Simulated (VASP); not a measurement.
# CdSe (v.cut) in VASP: single point with PBE

Aim: the single point of CdSe (v.cut) with PBE.

All numbers are computed with VASP 6.6.1; they aren't measurements. Logs are shortened: lines on timing, memory, paths and dates and some standing lists are left out, and cuts for length are marked.

## Step 1: The cell of the first run

The cell holds a slab with vacuum, 18 atoms: a = 4.382 Å, b = 6.196 Å, c = 31.526 Å, α = 90.00°, β = 90.00°, γ = 90.00°.

## Step 2: Single point, PBE

The input, INCAR:

```
ALGO     = Normal         # electronic algorithm
DIPOL    = 0.5 0.5 0.500
EDIFF    = 1E-7           # SCF threshold, eV
ENCUT    = 520            # plane-wave cutoff, eV
GGA      = PE             # functional
IDIPOL   = 3            
ISIF     = 2              # what is computed and relaxed
ISMEAR   = 0              # smearing method
LASPH    = True           # aspherical terms in the spheres
LCHARG   = False          # write CHGCAR
LDIPOL   = True         
LREAL    = Auto         
LWAVE    = False          # write WAVECAR
NBANDS   = 96             # bands
NELM     = 100            # most SCF steps
PREC     = Accurate       # precision mode
SIGMA    = 0.03           # smearing width, eV
```

The input, KPOINTS:

```
k-points
0
Gamma
  6 4 1
```

The input, POSCAR:

```
CdSe
1.0
    4.3815181346      0.0000000000      0.0000000000
    0.0000000000      6.1964023198      0.0000000000
    0.0000000000      0.0000000000     31.5260668499
Cd Se
9 9
Direct
    0.0000000000      0.0000000000      0.2220384812
    0.5000000000      0.5000000000      0.2915296664
    0.0000000000      0.0000000000      0.3610208516
    0.5000000000      0.5000000000      0.4305088148
    0.0000000000      0.0000000000      0.5000000000
    0.5000000000      0.5000000000      0.5694911852
    0.0000000000      0.0000000000      0.6389823705
    0.5000000000      0.5000000000      0.7084703336
    0.0000000000      0.0000000000      0.7779615188
    0.5000000000      0.2500000000      0.2220384812
    0.0000000000      0.7500000000      0.2915296664
    0.5000000000      0.2500000000      0.3610208516
    0.0000000000      0.7500000000      0.4305088148
    0.5000000000      0.2500000000      0.5000000000
    0.0000000000      0.7500000000      0.5694911852
    0.5000000000      0.2500000000      0.6389823705
    0.0000000000      0.7500000000      0.7084703336
    0.5000000000      0.2500000000      0.7779615188
```

Potentials or basis: VASP PAW PBE potentials, release 64 (Cd, Se).

Started as:

```
cat potpaw_PBE.64/Cd/POTCAR potpaw_PBE.64/Se/POTCAR > POTCAR
mpirun -np 1 vasp_std > vasp.out
```

OUTCAR:

```text
EDIFF = 1E-7
   ENCUT = 520
   GGA = PE
   ISIF = 2
   ISMEAR = 0
   LASPH = True
   LREAL = Auto
   NELM = 100
   PREC = Accurate

 ion  position               nearest neighbor table
   1  0.000  0.000  0.222-  10 2.68  10 2.68  11 2.68
   2  0.500  0.500  0.292-  11 2.68  11 2.68  12 2.68  10 2.68
   3  0.000  0.000  0.361-  13 2.68  12 2.68  12 2.68  11 2.68
   4  0.500  0.500  0.431-  12 2.68  13 2.68  13 2.68  14 2.68
   5  0.000  0.000  0.500-  14 2.68  14 2.68  15 2.68  13 2.68
   6  0.500  0.500  0.569-  15 2.68  15 2.68  14 2.68  16 2.68
   7  0.000  0.000  0.639-  17 2.68  16 2.68  16 2.68  15 2.68
   8  0.500  0.500  0.708-  16 2.68  17 2.68  17 2.68  18 2.68
   9  0.000  0.000  0.778-  18 2.68  18 2.68  17 2.68
  10  0.500  0.250  0.222-   1 2.68   1 2.68   2 2.68
  11  0.000  0.750  0.292-   2 2.68   2 2.68   3 2.68   1 2.68
  12  0.500  0.250  0.361-   4 2.68   3 2.68   3 2.68   2 2.68
  13  0.000  0.750  0.431-   3 2.68   4 2.68   4 2.68   5 2.68
  14  0.500  0.250  0.500-   5 2.68   5 2.68   6 2.68   4 2.68
  15  0.000  0.750  0.569-   6 2.68   6 2.68   5 2.68   7 2.68
  16  0.500  0.250  0.639-   8 2.68   7 2.68   7 2.68   6 2.68
  17  0.000  0.750  0.708-   7 2.68   8 2.68   8 2.68   9 2.68
  18  0.500  0.250  0.778-   9 2.68   9 2.68   8 2.68

  LATTYP: Found a simple orthorhombic cell.
 ALAT       =     4.3815181346
 B/A-ratio  =     1.4142135510
 C/A-ratio  =     7.1952382442

  Lattice vectors:

 A1 = (   4.3815181346,   0.0000000000,   0.0000000000)
 A2 = (   0.0000000000,   6.1964023198,   0.0000000000)
 A3 = (   0.0000000000,   0.0000000000,  31.5260668499)

Analysis of symmetry for initial positions (statically):
=====================================================================
 Subroutine PRICEL returns:
 Original cell was already a primitive cell.

 Routine SETGRP: Setting up the symmetry group for a
 simple orthorhombic supercell.

 Subroutine GETGRP returns: Found  4 space group operations
 (whereof  4 operations were pure point group operations)
 out of a pool of  8 trial point group operations.

The static configuration has the point symmetry C_2v.

Analysis of symmetry for dynamics (positions and initial velocities):
=====================================================================
 Subroutine PRICEL returns:
 Original cell was already a primitive cell.

 Routine SETGRP: Setting up the symmetry group for a
 simple orthorhombic supercell.

 Subroutine GETGRP returns: Found  4 space group operations
 (whereof  4 operations were pure point group operations)
 out of a pool of  8 trial point group operations.

The dynamic configuration has the point symmetry C_2v.

 Subroutine INISYM returns: Found  4 space group operations
 (whereof  4 operations are pure point group operations),
 and found     1 'primitive' translations

----------------------------------------------------------------------------------------

                                     Primitive cell

  volume of cell :     855.9217

  direct lattice vectors                    reciprocal lattice vectors
     4.381518135  0.000000000  0.000000000     0.228231396  0.000000000  0.000000000
     0.000000000  6.196402320  0.000000000     0.000000000  0.161383969  0.000000000
     0.000000000  0.000000000 31.526066850     0.000000000  0.000000000  0.031719783

  length of vectors
     4.381518135  6.196402320 31.526066850     0.228231396  0.161383969  0.031719783

  position of ions in fractional coordinates (direct lattice)
     0.000000000  0.000000000  0.222038481
     0.500000000  0.500000000  0.291529666
     0.000000000  0.000000000  0.361020852
     0.500000000  0.500000000  0.430508815
     0.000000000  0.000000000  0.500000000
     0.500000000  0.500000000  0.569491185
[... 10 lines left out ...]
     0.000000000  0.750000000  0.708470334
     0.500000000  0.250000000  0.777961519

  ion indices of the primitive-cell ions
   primitive index   ion index
                 1           1
                 2           2
                 3           3
                 4           4
                 5           5
                 6           6
[... 10 lines left out ...]
                17          17
                18          18

----------------------------------------------------------------------------------------

 KPOINTS: k-points

Automatic generation of k-mesh.
 Grid dimensions read from file:
 generate k-points for:    6    4    1

 Generating k-lattice:

  Cartesian coordinates                     Fractional coordinates (reciprocal lattice)
     0.038038566  0.000000000  0.000000000     0.166666667  0.000000000  0.000000000
     0.000000000  0.040345992  0.000000000     0.000000000  0.250000000  0.000000000
     0.000000000  0.000000000  0.031719783     0.000000000  0.000000000  1.000000000

  Length of vectors
     0.038038566  0.040345992  0.031719783

  Shift w.r.t. Gamma in fractional coordinates (k-lattice)
     0.000000000  0.000000000  0.000000000

 Subroutine IBZKPT returns following result:
 ===========================================

 Found     12 irreducible k-points:

 Following reciprocal coordinates:
            Coordinates               Weight
  0.000000  0.000000  0.000000      1.000000
  0.166667  0.000000  0.000000      2.000000
  0.333333  0.000000  0.000000      2.000000
  0.500000  0.000000  0.000000      1.000000
  0.000000  0.250000  0.000000      2.000000
  0.166667  0.250000  0.000000      4.000000
  0.333333  0.250000  0.000000      4.000000
  0.500000  0.250000  0.000000      2.000000
  0.000000  0.500000  0.000000      1.000000
  0.166667  0.500000  0.000000      2.000000
  0.333333  0.500000  0.000000      2.000000
  0.500000  0.500000  0.000000      1.000000
   k-points           NKPTS =     12   k-points in BZ     NKDIM =     12   number of bands    NBANDS=     96
   number of dos      NEDOS =    301   number of ions     NIONS =     18
   total plane-waves  NPLWV = 414720
   dimension x,y,z NGX =    36 NGY =   48 NGZ =  240
   dimension x,y,z NGXF=    72 NGYF=   96 NGZF=  480
   ions per type =               9   9
   NGX,Y,Z   is equivalent  to a cutoff of  13.66, 12.88, 12.66 a.u.
   NGXF,Y,Z  is equivalent  to a cutoff of  27.32, 25.76, 25.31 a.u.
 SYSTEM =  unknown system
   PREC   = accura    normal or accurate (medium, high low for compatibility)
   ISTART =      0    job   : 0-new  1-cont  2-samecut
   ICHARG =      2    charge: 1-file 2-atom 10-const
   ISPIN  =      1    spin polarized calculation?
   LNONCOLLINEAR =      F non collinear calculations
   LSORBIT =      F    spin-orbit coupling
   LASPH  =      T    aspherical Exc in radial PAW
   ENCUT  =  520.0 eV  38.22 Ry    6.18 a.u.   8.15 11.52 58.62*2*pi/ulx,y,z
   NELM   =    100;   NELMIN=  2; NELMDL= -5     # of ELM steps
   EDIFF  = 0.1E-06   stopping-criterion for ELM
   LREAL  =      T    real-space projection
   EDIFFG = 0.1E-05   stopping-criterion for IOM
   NSW    =      0    number of steps for IOM
   IBRION =     -1    ionic relax: 0-MD 1-quasi-New 2-CG
   NFREE  =      0    steps in history (QN), initial steepest desc. (CG)
   ISIF   =      2    stress and relaxation
   ISYM   =      2    0-nonsym 1-usesym 2-fastsym
   POTIM  = 0.5000    time-step for ionic-motion
   TEBEG  =    0.0;   TEEND  =   0.0 temperature during run
   PSTRESS=    0.0 pullay stress
   NELECT =     162.0000    total number of electrons
   NUPDOWN=      -1.0000    fix difference up-down
   EMIN   =  10.00;   EMAX   =-10.00  energy-range for DOS
   EFERMI =   0.00;   METHOD = LEGACY
   ISMEAR =     0;   SIGMA  =   0.03  broadening in eV -4-tet -1-fermi 0-gaus
   EFERMI_NEDOS =   21; number of points for ismear=-14 and -15
   IALGO  =     38    algorithm
   IMIX   =      4    mixing-type and parameters
     AMIX     =   0.40;   BMIX     =  1.00
     AMIX_MAG =   1.60;   BMIX_MAG =  1.00
  volume/ion in A,a.u.               =      47.55       320.89
  Fermi-wavevector in a.u.,A,eV,Ry     =   0.939944  1.776236 12.020667  0.883494
  Thomas-Fermi vector in A             =   2.067306
   LORBIT       =      0    0 simple, 1 ext, 2 COOP (PROOUT), +10 PAW based schemes
   GGA     = PE    functional components
   LHFCALC =     F    Hartree Fock is set to
   AEXX    =    0.0000 exact exchange contribution
   IVDW    =     0    specifies the selected vdW correction
   LEPSILON=     F    determine dielectric tensor
   LRPA    =     F    only Hartree local field effects (RPA)
 non-spin polarized calculation
 Gauss-broadening in eV      SIGMA  =   0.03
  energy-cutoff  :      520.00
  volume of cell :      855.92
 maximum number of plane-waves:     23120
 NGX is ok and might be reduce to    36
   NGX = 17   NGY = 23   NGZ =117

 number of electron     161.9999990 magnetization

 dipolmoment           0.000000      0.000000     -0.001354 electrons x Angstroem

 Free energy of the ion-electron system (eV)
  ---------------------------------------------------
  ext. energy  EPLUGINS =         0.00000000
  ---------------------------------------------------
  free energy    TOTEN  =       -47.77866833 eV

  energy without entropy =      -47.77866833  energy(sigma->0) =      -47.77866833

 E-fermi :  -1.4440     XC(G=0):  -5.8105

 val. band max:       -1.6221569126   @ k =   0.0000   0.0000   0.0000
 cond. band min:      -0.9529001742   @ k =   0.0000   0.0000   0.0000
 fundamental gap:      0.6692567384
 Fermi energy:        -1.4440314000

 k-point     1 :       0.0000    0.0000    0.0000
  band No.  band energies     occupation
      1     -13.8990      2.00000
      2     -13.8373      2.00000
      3     -13.7547      2.00000
      4     -13.6574      2.00000
      5     -13.5500      2.00000
      6     -13.5028      2.00000
[... 85 lines left out ...]
     92       2.5569      0.00000
     93       2.8278      0.00000

 k-point     2 :       0.1667    0.0000    0.0000
  band No.  band energies     occupation
      1     -13.8460      2.00000
      2     -13.7906      2.00000
      3     -13.7165      2.00000
      4     -13.6285      2.00000
      5     -13.5319      2.00000
      6     -13.4956      2.00000
[... 949 lines left out ...]
     92       3.7636      0.00000
     93       3.7816      0.00000

 k-point    12 :       0.5000    0.5000    0.0000
  band No.  band energies     occupation
      1     -13.6285      2.00000
      2     -13.6181      2.00000
      3     -13.5695      2.00000
      4     -13.5631      2.00000
      5     -13.5263      2.00000
      6     -13.5124      2.00000
[... 85 lines left out ...]
     92       3.6642      0.00000
     93       3.6691      0.00000
 [bands above 93 left out]

------------------------ aborting loop because EDIFF is reached ----------------------------------------

 vacuum level on the upper side and lower side of the slab       (xc-potential included)        -0.085        -0.076

  FORCE on cell =-STRESS in cart. coord.  units (eV):
  Direction    XX          YY          ZZ          XY          YZ          ZX
  --------------------------------------------------------------------------------------
  -------------------------------------------------------------------------------------
  Total       -1.7233963     -1.6251133      0.3566239      0.0000000      0.0000000      0.0000000
  in kB       -3.2259804     -3.0420069      0.6675549      0.0000000      0.0000000      0.0000000
  external PRESSURE =      -1.8668108 kB  Pullay stress =       0.0000000 kB

 VOLUME and BASIS-vectors are now :
 -----------------------------------------------------------------------------
  energy-cutoff  :      520.00
  volume of cell :      855.92
      direct lattice vectors                 reciprocal lattice vectors
     4.381518135  0.000000000  0.000000000     0.228231396  0.000000000  0.000000000
     0.000000000  6.196402320  0.000000000     0.000000000  0.161383969  0.000000000
     0.000000000  0.000000000 31.526066850     0.000000000  0.000000000  0.031719783

 POSITION                                       TOTAL-FORCE (eV/Angst)
 -----------------------------------------------------------------------------------
      0.00000      0.00000      7.00000         0.000000      0.829370      0.773210
      2.19076      3.09820      9.19078        -0.000000     -0.194987     -0.035069
      0.00000      0.00000     11.38157        -0.000000      0.105743      0.048705
      2.19076      3.09820     13.57225        -0.000000     -0.037245     -0.011250
      0.00000      0.00000     15.76303        -0.000000      0.025518      0.000000
      2.19076      3.09820     17.95382        -0.000000     -0.037245      0.011250
[... 10 lines left out ...]
      0.00000      4.64730     22.33528        -0.000000     -0.255283      0.231771
      2.19076      1.54910     24.52607        -0.000000     -0.432926      0.652703
 -----------------------------------------------------------------------------------
    total drift:                                0.000000      0.003584     -0.148227

  FREE ENERGIE OF THE ION-ELECTRON SYSTEM (eV)
  ---------------------------------------------------
  free  energy   TOTEN  =       -47.7786683268 eV

  energy  without entropy=      -47.7786683268  energy(sigma->0) =      -47.77866833

 vacuum level on the upper side and lower side of the slab         3.479         3.487
```

Wall time 23 min (1 thread of AMD EPYC 9R45 (Zen 5), shared host); peak memory 1.1 GiB.

Results:

```yaml
Free_energy: -47.7787 eV
Largest_force: 1.134 eV/Å
Band_gap_on_the_k_mesh: 0.67 eV, direct
```

Forces in eV/Å, atoms in the order of the input:
```
Cd   0.000  0.829  0.773
Cd   0.000 -0.195 -0.035
Cd   0.000  0.106  0.049
Cd   0.000 -0.037 -0.011
Cd   0.000  0.026  0.000
Cd   0.000 -0.037  0.011
Cd   0.000  0.106 -0.049
Cd   0.000 -0.195  0.035
Cd   0.000  0.829 -0.773
Se   0.000 -0.433 -0.653
Se   0.000 -0.255 -0.232
Se   0.000 -0.021  0.079
Se   0.000 -0.006 -0.021
Se   0.000  0.001  0.000
Se   0.000 -0.006  0.021
Se   0.000 -0.021 -0.079
Se   0.000 -0.255  0.232
Se   0.000 -0.433  0.653
```
